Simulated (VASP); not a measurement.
# Al (Pm-3m) in VASP: further runs

Runs on Al. Level: PBE. Tasks: single point.

All numbers are computed with VASP 6.6.1; they aren't measurements. Logs are shortened: lines on timing, memory, paths and dates and some standing lists are left out, and cuts for length are marked.

## Step 1: The cell of the first run

Symmetry: Pm-3m, No. 221, cubic system. Conventional cell: a = 2.675 Å, b = 2.675 Å, c = 2.675 Å, α = 90.00°, β = 90.00°, γ = 90.00°. Al (site symmetry m-3m) has 6 Al at 2.67 Å within 3.5 Å.

## Step 2: Single point, PBE (volume scaled by 0.95)

Contents of INCAR:

```
  PREC = Accurate
  ENCUT = 520
  EDIFF = 1E-6
  ISMEAR = -1
  SIGMA = 0.05
  LREAL = False
  LASPH = True
  NELM = 60
  ALGO = Normal
  ISIF = 2
  LWAVE = False
  LCHARG = True
  GGA = PE
  LELF = True
  LVHAR = True
  NBANDS = 8
```

Contents of KPOINTS:

```
regular mesh
0
Gamma
  15 15 15
```

Contents of POSCAR:

```
Al
1.0
    2.6746912079      0.0000000000      0.0000000000
    0.0000000000      2.6746912079      0.0000000000
    0.0000000000      0.0000000000      2.6746912079
Al
1
Direct
    0.0000000000      0.0000000000      0.0000000000
```

Potentials or basis: VASP PAW PBE potentials, release 64 (Al).

Run with:

```sh
$ cat potpaw_PBE.64/Al/POTCAR > POTCAR
$ mpirun -np 1 vasp_std > vasp.out
```

OUTCAR:

```text
PREC = Accurate
   ENCUT = 520
   EDIFF = 1E-6
   ISMEAR = -1
   LREAL = False
   LASPH = True
   NELM = 60
   ISIF = 2
   GGA = PE

 ion  position               nearest neighbor table
   1  0.000  0.000  0.000-

  LATTYP: Found a simple cubic cell.
 ALAT       =     2.6746912079

  Lattice vectors:

 A1 = (   2.6746912079,   0.0000000000,   0.0000000000)
 A2 = (   0.0000000000,   2.6746912079,   0.0000000000)
 A3 = (   0.0000000000,   0.0000000000,   2.6746912079)

Analysis of symmetry for initial positions (statically):
=====================================================================
 Subroutine PRICEL returns:
 Original cell was already a primitive cell.

 Routine SETGRP: Setting up the symmetry group for a
 simple cubic supercell.

 Subroutine GETGRP returns: Found 48 space group operations
 (whereof 48 operations were pure point group operations)
 out of a pool of 48 trial point group operations.

The static configuration has the point symmetry O_h .

Analysis of symmetry for dynamics (positions and initial velocities):
=====================================================================
 Subroutine PRICEL returns:
 Original cell was already a primitive cell.

 Routine SETGRP: Setting up the symmetry group for a
 simple cubic supercell.

 Subroutine GETGRP returns: Found 48 space group operations
 (whereof 48 operations were pure point group operations)
 out of a pool of 48 trial point group operations.

The dynamic configuration has the point symmetry O_h .

 Subroutine INISYM returns: Found 48 space group operations
 (whereof 48 operations are pure point group operations),
 and found     1 'primitive' translations

----------------------------------------------------------------------------------------

                                     Primitive cell

  volume of cell :      19.1347

  direct lattice vectors                    reciprocal lattice vectors
     2.674691208  0.000000000  0.000000000     0.373874934  0.000000000  0.000000000
     0.000000000  2.674691208  0.000000000     0.000000000  0.373874934  0.000000000
     0.000000000  0.000000000  2.674691208     0.000000000  0.000000000  0.373874934

  length of vectors
     2.674691208  2.674691208  2.674691208     0.373874934  0.373874934  0.373874934

  position of ions in fractional coordinates (direct lattice)
     0.000000000  0.000000000  0.000000000

  ion indices of the primitive-cell ions
   primitive index   ion index
                 1           1

----------------------------------------------------------------------------------------

 KPOINTS: regular mesh

Automatic generation of k-mesh.
 Grid dimensions read from file:
 generate k-points for:   15   15   15

 Generating k-lattice:

  Cartesian coordinates                     Fractional coordinates (reciprocal lattice)
     0.024924996  0.000000000  0.000000000     0.066666667  0.000000000  0.000000000
     0.000000000  0.024924996  0.000000000     0.000000000  0.066666667  0.000000000
     0.000000000  0.000000000  0.024924996     0.000000000  0.000000000  0.066666667

  Length of vectors
     0.024924996  0.024924996  0.024924996

  Shift w.r.t. Gamma in fractional coordinates (k-lattice)
     0.000000000  0.000000000  0.000000000

 Subroutine IBZKPT returns following result:
 ===========================================

 Found    120 irreducible k-points:

 Following reciprocal coordinates:
            Coordinates               Weight
  0.000000  0.000000  0.000000      1.000000
  0.066667  0.000000  0.000000      6.000000
  0.133333  0.000000  0.000000      6.000000
  0.200000  0.000000  0.000000      6.000000
  0.266667  0.000000  0.000000      6.000000
  0.333333  0.000000  0.000000      6.000000
[... 16 lines left out ...]
  0.266667  0.200000  0.000000     24.000000
  0.333333  0.200000  0.000000     24.000000
 [... further k-points ...]
   k-points           NKPTS =    120   k-points in BZ     NKDIM =    120   number of bands    NBANDS=      8
   number of dos      NEDOS =    301   number of ions     NIONS =      1
   total plane-waves  NPLWV =   8000
   dimension x,y,z NGX =    20 NGY =   20 NGZ =   20
   dimension x,y,z NGXF=    40 NGYF=   40 NGZF=   40
   ions per type =               1
   NGX,Y,Z   is equivalent  to a cutoff of  12.43, 12.43, 12.43 a.u.
   NGXF,Y,Z  is equivalent  to a cutoff of  24.86, 24.86, 24.86 a.u.
 SYSTEM =  unknown system
   PREC   = accura    normal or accurate (medium, high low for compatibility)
   ISTART =      0    job   : 0-new  1-cont  2-samecut
   ICHARG =      2    charge: 1-file 2-atom 10-const
   ISPIN  =      1    spin polarized calculation?
   LNONCOLLINEAR =      F non collinear calculations
   LSORBIT =      F    spin-orbit coupling
   LASPH  =      T    aspherical Exc in radial PAW
   ENCUT  =  520.0 eV  38.22 Ry    6.18 a.u.   4.97  4.97  4.97*2*pi/ulx,y,z
   NELM   =     60;   NELMIN=  2; NELMDL= -5     # of ELM steps
   EDIFF  = 0.1E-05   stopping-criterion for ELM
   LREAL  =      F    real-space projection
   EDIFFG = 0.1E-04   stopping-criterion for IOM
   NSW    =      0    number of steps for IOM
   IBRION =     -1    ionic relax: 0-MD 1-quasi-New 2-CG
   NFREE  =      0    steps in history (QN), initial steepest desc. (CG)
   ISIF   =      2    stress and relaxation
   ISYM   =      2    0-nonsym 1-usesym 2-fastsym
   POTIM  = 0.5000    time-step for ionic-motion
   TEBEG  =    0.0;   TEEND  =   0.0 temperature during run
   PSTRESS=    0.0 pullay stress
   NELECT =       3.0000    total number of electrons
   NUPDOWN=      -1.0000    fix difference up-down
   EMIN   =  10.00;   EMAX   =-10.00  energy-range for DOS
   EFERMI =   0.00;   METHOD = LEGACY
   ISMEAR =    -1;   SIGMA  =   0.05  broadening in eV -4-tet -1-fermi 0-gaus
   EFERMI_NEDOS =   21; number of points for ismear=-14 and -15
   IALGO  =     38    algorithm
   IMIX   =      4    mixing-type and parameters
     AMIX     =   0.40;   BMIX     =  1.00
     AMIX_MAG =   1.60;   BMIX_MAG =  1.00
  volume/ion in A,a.u.               =      19.13       129.13
  Fermi-wavevector in a.u.,A,eV,Ry     =   0.882758  1.668170 10.602496  0.779261
  Thomas-Fermi vector in A             =   2.003432
   LORBIT       =      0    0 simple, 1 ext, 2 COOP (PROOUT), +10 PAW based schemes
   GGA     = PE    functional components
   LHFCALC =     F    Hartree Fock is set to
   AEXX    =    0.0000 exact exchange contribution
   IVDW    =     0    specifies the selected vdW correction
   LEPSILON=     F    determine dielectric tensor
   LRPA    =     F    only Hartree local field effects (RPA)
 non-spin polarized calculation
  energy-cutoff  :      520.00
  volume of cell :       19.13
 maximum number of plane-waves:       526
 NGX is ok and might be reduce to    20
   NGX =  9   NGY =  9   NGZ =  9

 number of electron       3.0000000 magnetization

 Free energy of the ion-electron system (eV)
  ---------------------------------------------------
  ext. energy  EPLUGINS =         0.00000000
  ---------------------------------------------------
  free energy    TOTEN  =        -3.36919427 eV

  energy without entropy =       -3.36643078  energy(sigma->0) =       -3.36781252

 E-fermi :   6.0910     XC(G=0):  -9.6060

 val. band max:        6.0549102692   @ k =   0.4667   0.4667   0.2667
 cond. band min:       6.1624321978   @ k =   0.4000   0.2667   0.2667
 fundamental gap:      0.1075219287
 Fermi energy:         6.0910174191

 k-point     1 :       0.0000    0.0000    0.0000
  band No.  band energies     occupation
      1      -3.7391      2.00000
      2      14.2352      0.00000
      3      14.2352      0.00000
      4      15.6357      0.00000
      5      15.6357      0.00000
      6      15.6357      0.00000
      7      22.1486      0.00000
      8      30.8055      0.00000

 k-point     2 :       0.0667    0.0000    0.0000
  band No.  band energies     occupation
      1      -3.6480      2.00000
      2      12.7763      0.00000
      3      14.3119      0.00000
      4      15.7119      0.00000
      5      15.7119      0.00000
      6      16.9166      0.00000
      7      22.5282      0.00000
      8      30.0554      0.00000

 k-point     3 :       0.1333    0.0000    0.0000
  band No.  band energies     occupation
      1      -3.3754      2.00000
      2      10.7736      0.00000
      3      14.5389      0.00000
      4      15.9403      0.00000
      5      15.9403      0.00000
      6      18.3534      0.00000
      7      23.6818      0.00000
      8      28.4833      0.00000

 k-point     4 :       0.2000    0.0000    0.0000
  band No.  band energies     occupation
      1      -2.9226      2.00000
      2       8.7939      0.00000
      3      14.9061      0.00000
      4      16.3204      0.00000
      5      16.3204      0.00000
      6      19.4610      0.00000
      7      25.4526      0.00000
      8      26.7421      0.00000

 k-point     5 :       0.2667    0.0000    0.0000
  band No.  band energies     occupation
      1      -2.2926      2.00000
      2       6.9092      0.00000
      3      15.3913      0.00000
      4      16.8510      0.00000
      5      16.8510      0.00000
      6      20.4015      0.00000
      7      25.0452      0.00000
      8      25.0452      0.00000
[... 177 lines left out ...]
 k-point    22 :       0.2000    0.2000    0.0000
  band No.  band energies     occupation
      1      -2.1098      2.00000
      2       8.8983      0.00000
      3      10.3756      0.00000
      4      16.9999      0.00000
      5      17.8137      0.00000
      6      21.9040      0.00000
      7      23.7929      0.00000
      8      26.6979      0.00000

 k-point    23 :       0.2667    0.2000    0.0000
  band No.  band energies     occupation
      1      -1.4826      2.00000
      2       7.5352      0.00000
      3      10.4301      0.00000
      4      17.5257      0.00000
      5      17.8432      0.00000
      6      20.6949      0.00000
      7      25.0529      0.00000
      8      25.5284      0.00000

 k-point    24 :       0.3333    0.2000    0.0000
  band No.  band energies     occupation
      1      -0.6840      2.00000
      2       5.8717      1.97543
      3      11.0545      0.00000
      4      17.0911      0.00000
      5      18.1952      0.00000
      6      20.5276      0.00000
      7      24.0452      0.00000
      8      25.3961      0.00000

 [... further k-points ...]

------------------------ aborting loop because EDIFF is reached ----------------------------------------

  FORCE on cell =-STRESS in cart. coord.  units (eV):
  Direction    XX          YY          ZZ          XY          YZ          ZX
  --------------------------------------------------------------------------------------
  -------------------------------------------------------------------------------------
  Total        0.3980275      0.3980275      0.3980275      0.0000000     -0.0000000     -0.0000000
  in kB       33.3274987     33.3274987     33.3274987      0.0000000     -0.0000000     -0.0000000
  external PRESSURE =      33.3274987 kB  Pullay stress =       0.0000000 kB

 VOLUME and BASIS-vectors are now :
 -----------------------------------------------------------------------------
  energy-cutoff  :      520.00
  volume of cell :       19.13
      direct lattice vectors                 reciprocal lattice vectors
     2.674691208  0.000000000  0.000000000     0.373874934  0.000000000  0.000000000
     0.000000000  2.674691208  0.000000000     0.000000000  0.373874934  0.000000000
     0.000000000  0.000000000  2.674691208     0.000000000  0.000000000  0.373874934

 POSITION                                       TOTAL-FORCE (eV/Angst)
 -----------------------------------------------------------------------------------
      0.00000      0.00000      0.00000         0.000000      0.000000      0.000000
 -----------------------------------------------------------------------------------
    total drift:                                0.000000      0.000000      0.000000

  FREE ENERGIE OF THE ION-ELECTRON SYSTEM (eV)
  ---------------------------------------------------
  free  energy   TOTEN  =        -3.3691942658 eV

  energy  without entropy=       -3.3664307824  energy(sigma->0) =       -3.36781252
```

It took 4.1 s on 1 thread of Intel Xeon 6975P-C (Granite Rapids), shared host; peak memory 0.12 GiB.

Results:

| Property | Result |
| --- | --- |
| Free energy | -3.3692 eV |
| Pressure | 3.3 GPa |

(Continued in part 2 of 2.)
